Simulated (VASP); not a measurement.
# Li (Im-3m) in VASP: a series of runs, part 2 of 2

VASP 6.6.1. The steps go on from the part before.

**3. Relaxation of volume and atoms at fixed shape, PBE**

This run uses another cell than the first one, of 21.61 Å³/atom.

INCAR reads:

```
PREC     = Accurate       # precision mode
ENCUT    = 600            # plane-wave cutoff, eV
EDIFF    = 1E-6           # SCF threshold, eV
ISMEAR   = 1              # smearing method
SIGMA    = 0.1            # smearing width, eV
LREAL    = False          # projectors in reciprocal space
LASPH    = True           # aspherical terms in the spheres
NELM     = 60             # most SCF steps
ALGO     = Normal         # electronic algorithm
ISIF     = 8              # what is computed and relaxed
LWAVE    = False          # write WAVECAR
LCHARG   = False          # write CHGCAR
GGA      = PE             # functional
IBRION   = 2              # ionic algorithm
NSW      = 80             # ionic steps
EDIFFG   = -0.03          # ionic threshold
```

KPOINTS reads:

```
regular mesh
0
Gamma
  9 9 9
```

POSCAR reads:

```
Li
1.0
   -1.7546500000      1.7546500000      1.7546500000
    1.7546500000     -1.7546500000      1.7546500000
    1.7546500000      1.7546500000     -1.7546500000
Li
1
Direct
    0.0000000000      0.0000000000      0.0000000000
```

Potentials or basis: VASP PAW PBE potentials, release 64 (Li_sv).

Started as:

```
cat potpaw_PBE.64/Li_sv/POTCAR > POTCAR
mpirun -np 1 vasp_std > vasp.out
```

OUTCAR:

```text
PREC = Accurate
   ENCUT = 600
   EDIFF = 1E-6
   ISMEAR = 1
   LREAL = False
   LASPH = True
   NELM = 60
   ISIF = 8
   GGA = PE
   IBRION = 2
   NSW = 80
   EDIFFG = -0.03

 ion  position               nearest neighbor table
   1  0.000  0.000  0.000-

  LATTYP: Found a body centered cubic cell.
 ALAT       =     3.5093000000

  Lattice vectors:

 A1 = (  -1.7546500000,   1.7546500000,   1.7546500000)
 A2 = (   1.7546500000,  -1.7546500000,   1.7546500000)
 A3 = (   1.7546500000,   1.7546500000,  -1.7546500000)

Analysis of symmetry for initial positions (statically):
=====================================================================
 Subroutine PRICEL returns:
 Original cell was already a primitive cell.

 Routine SETGRP: Setting up the symmetry group for a
 body centered cubic supercell.

 Subroutine GETGRP returns: Found 48 space group operations
 (whereof 48 operations were pure point group operations)
 out of a pool of 48 trial point group operations.

The static configuration has the point symmetry O_h .

Analysis of symmetry for dynamics (positions and initial velocities):
=====================================================================
 Subroutine PRICEL returns:
 Original cell was already a primitive cell.

 Routine SETGRP: Setting up the symmetry group for a
 body centered cubic supercell.

 Subroutine GETGRP returns: Found 48 space group operations
 (whereof 48 operations were pure point group operations)
 out of a pool of 48 trial point group operations.

The dynamic configuration has the point symmetry O_h .

 Subroutine INISYM returns: Found 48 space group operations
 (whereof 48 operations are pure point group operations),
 and found     1 'primitive' translations

----------------------------------------------------------------------------------------

                                     Primitive cell

  volume of cell :      21.6088

  direct lattice vectors                    reciprocal lattice vectors
    -1.754650000  1.754650000  1.754650000     0.000000000  0.284957114  0.284957114
     1.754650000 -1.754650000  1.754650000     0.284957114  0.000000000  0.284957114
     1.754650000  1.754650000 -1.754650000     0.284957114  0.284957114  0.000000000

  length of vectors
     3.039142950  3.039142950  3.039142950     0.402990215  0.402990215  0.402990215

  position of ions in fractional coordinates (direct lattice)
     0.000000000  0.000000000  0.000000000

  ion indices of the primitive-cell ions
   primitive index   ion index
                 1           1

----------------------------------------------------------------------------------------

 KPOINTS: regular mesh

Automatic generation of k-mesh.
 Grid dimensions read from file:
 generate k-points for:    9    9    9

 Generating k-lattice:

  Cartesian coordinates                     Fractional coordinates (reciprocal lattice)
     0.000000000  0.031661902  0.031661902     0.111111111  0.000000000  0.000000000
[... 40 lines left out ...]
 [... further k-points ...]
   k-points           NKPTS =     35   k-points in BZ     NKDIM =     35   number of bands    NBANDS=      5
   number of dos      NEDOS =    301   number of ions     NIONS =      1
   total plane-waves  NPLWV =  13824
   dimension x,y,z NGX =    24 NGY =   24 NGZ =   24
   dimension x,y,z NGXF=    48 NGYF=   48 NGZF=   48
   ions per type =               1
   NGX,Y,Z   is equivalent  to a cutoff of  13.13, 13.13, 13.13 a.u.
   NGXF,Y,Z  is equivalent  to a cutoff of  26.26, 26.26, 26.26 a.u.
 SYSTEM =  unknown system
   PREC   = accura    normal or accurate (medium, high low for compatibility)
   ISTART =      0    job   : 0-new  1-cont  2-samecut
   ICHARG =      2    charge: 1-file 2-atom 10-const
   ISPIN  =      1    spin polarized calculation?
   LNONCOLLINEAR =      F non collinear calculations
   LSORBIT =      F    spin-orbit coupling
   LASPH  =      T    aspherical Exc in radial PAW
   ENCUT  =  600.0 eV  44.10 Ry    6.64 a.u.   6.07  6.07  6.07*2*pi/ulx,y,z
   NELM   =     60;   NELMIN=  2; NELMDL= -5     # of ELM steps
   EDIFF  = 0.1E-05   stopping-criterion for ELM
   LREAL  =      F    real-space projection
   EDIFFG = -.3E-01   stopping-criterion for IOM
   NSW    =     80    number of steps for IOM
   IBRION =      2    ionic relax: 0-MD 1-quasi-New 2-CG
   NFREE  =      1    steps in history (QN), initial steepest desc. (CG)
   ISIF   =      8    stress and relaxation
   ISYM   =      2    0-nonsym 1-usesym 2-fastsym
   POTIM  = 0.5000    time-step for ionic-motion
   TEBEG  =    0.0;   TEEND  =   0.0 temperature during run
   PSTRESS=    0.0 pullay stress
   NELECT =       3.0000    total number of electrons
   NUPDOWN=      -1.0000    fix difference up-down
   EMIN   =  10.00;   EMAX   =-10.00  energy-range for DOS
   EFERMI =   0.00;   METHOD = LEGACY
   ISMEAR =     1;   SIGMA  =   0.10  broadening in eV -4-tet -1-fermi 0-gaus
   EFERMI_NEDOS =   21; number of points for ismear=-14 and -15
   IALGO  =     38    algorithm
   IMIX   =      4    mixing-type and parameters
     AMIX     =   0.40;   BMIX     =  1.00
     AMIX_MAG =   1.60;   BMIX_MAG =  1.00
  volume/ion in A,a.u.               =      21.61       145.82
  Fermi-wavevector in a.u.,A,eV,Ry     =   0.847692  1.601906  9.776898  0.718582
  Thomas-Fermi vector in A             =   1.963238
   LORBIT       =      0    0 simple, 1 ext, 2 COOP (PROOUT), +10 PAW based schemes
   GGA     = PE    functional components
   LHFCALC =     F    Hartree Fock is set to
   AEXX    =    0.0000 exact exchange contribution
   IVDW    =     0    specifies the selected vdW correction
   LEPSILON=     F    determine dielectric tensor
   LRPA    =     F    only Hartree local field effects (RPA)
 conjugate gradient relaxation of ions
 non-spin polarized calculation
 Methfessel and Paxton  Order N= 1 SIGMA  =   0.10
  energy-cutoff  :      600.00
  volume of cell :       21.61
 maximum number of plane-waves:       735
   NGX = 13   NGY = 13   NGZ = 13

--------------------------------------- Ionic step        1  -------------------------------------------

 number of electron       2.9999991 magnetization

 Free energy of the ion-electron system (eV)
  ---------------------------------------------------
  ext. energy  EPLUGINS =         0.00000000
  ---------------------------------------------------
  free energy    TOTEN  =        -1.90332237 eV

  energy without entropy =       -1.90157297  energy(sigma->0) =       -1.90273923

------------------------ aborting loop because EDIFF is reached ----------------------------------------

  FORCE on cell =-STRESS in cart. coord.  units (eV):
  Direction    XX          YY          ZZ          XY          YZ          ZX
  --------------------------------------------------------------------------------------
  -------------------------------------------------------------------------------------
  Total       -0.1223161     -0.1223161     -0.1223161     -0.0000000      0.0000000     -0.0000000
  in kB       -9.0690657     -9.0690657     -9.0690657     -0.0000000      0.0000000     -0.0000000
  external PRESSURE =      -9.0690657 kB  Pullay stress =       0.0000000 kB
[... 57 lines left out ...]
--------------------------------------- Ionic step        3  -------------------------------------------

 number of electron       3.0000000 magnetization

 Free energy of the ion-electron system (eV)
  ---------------------------------------------------
  ext. energy  EPLUGINS =         0.00000000
  ---------------------------------------------------
  free energy    TOTEN  =        -1.90796426 eV

  energy without entropy =       -1.90628895  energy(sigma->0) =       -1.90740582

 E-fermi :   0.5897     XC(G=0):  -7.0472

 val. band max:        0.5676805854   @ k =  -0.3333   0.4444   0.1111
 cond. band min:       0.8208582273   @ k =  -0.4444   0.4444   0.1111
 fundamental gap:      0.2531776419
 Fermi energy:         0.5896938977

 k-point     1 :       0.0000    0.0000    0.0000
  band No.  band energies     occupation
      1     -45.8954      2.00000
      2      -2.9352      2.00000
      3      15.2437      0.00000
      4      15.2437      0.00000
      5      15.2438      0.00000
[... 177 lines left out ...]
 k-point    24 :      -0.4444   -0.4444    0.1111
  band No.  band energies     occupation
      1     -45.8731      2.00000
      2       1.7197     -0.00000
      3       4.0572      0.00000
      4       8.1189      0.00000
      5      12.7408      0.00000

 [... further k-points ...]

------------------------ aborting loop because EDIFF is reached ----------------------------------------

  FORCE on cell =-STRESS in cart. coord.  units (eV):
  Direction    XX          YY          ZZ          XY          YZ          ZX
  --------------------------------------------------------------------------------------
  -------------------------------------------------------------------------------------
  Total       -0.0186660     -0.0186660     -0.0186660     -0.0000000     -0.0000000      0.0000000
  in kB       -1.4769982     -1.4769982     -1.4769982     -0.0000000     -0.0000000      0.0000000
  external PRESSURE =      -1.4769982 kB  Pullay stress =       0.0000000 kB
[... 16 lines left out ...]
  FREE ENERGIE OF THE ION-ELECTRON SYSTEM (eV)
  ---------------------------------------------------
  free  energy   TOTEN  =        -1.9079642606 eV

  energy  without entropy=       -1.9062889456  energy(sigma->0) =       -1.90740582

 reached required accuracy - stopping structural energy minimisation
```

Run time: 3.8 s. Hardware: 1 thread of Intel Xeon 8481C, shared host; peak memory 0.13 GiB.

Results:

```
Free energy                           : -1.9080 eV
Relaxed volume                        : 20.25 Å³/atom
Relaxed cell                          : a = 2.974 Å, b = 2.974 Å, c = 2.974 Å, α = 109.47°, β = 109.47°, γ = 109.47°
Space group after relaxing (to 0.1 Å) : Im-3m (No. 229)
Energy gained by relaxing             : 4.6 meV/atom
Ionic steps                           : 3
Pressure after relaxing               : -0.1 GPa
Band gap on the k mesh                : zero (an odd number of electrons rules out a gap without spin polarisation)
```

The path:
```csv
step,energy change (eV),largest force (eV/Å),pressure (GPa),volume (Å³)
1,0.0000,0.0000,-0.91,21.61
2,-0.0019,0.0000,-0.71,21.23
3,-0.0046,0.0000,-0.15,20.25
```

Final structure:
```yaml
crystal:
  lattice:
    - [-1.71701, 1.71701, 1.71701]
    - [1.71701, -1.71701, 1.71701]
    - [1.71701, 1.71701, -1.71701]
  atoms:
    - { symbol: Li, position: [0.00000, 0.00000, 0.00000] }
```

Levels at points of the mesh, in eV from the Fermi level:
```tsv
k point	band 1	band 2	band 3	band 4	band 5
(0.00, 0.00, 0.00)	-46.49	-3.52	14.65	14.65	14.65
```

Caveat: the cutoff is under 1.25 times the usual one of these potentials, so pressure, stress and relaxed cells hold a basis-set (Pulay) error.

The gap in the log of VASP goes by the Fermi energy; the results here count the filled bands.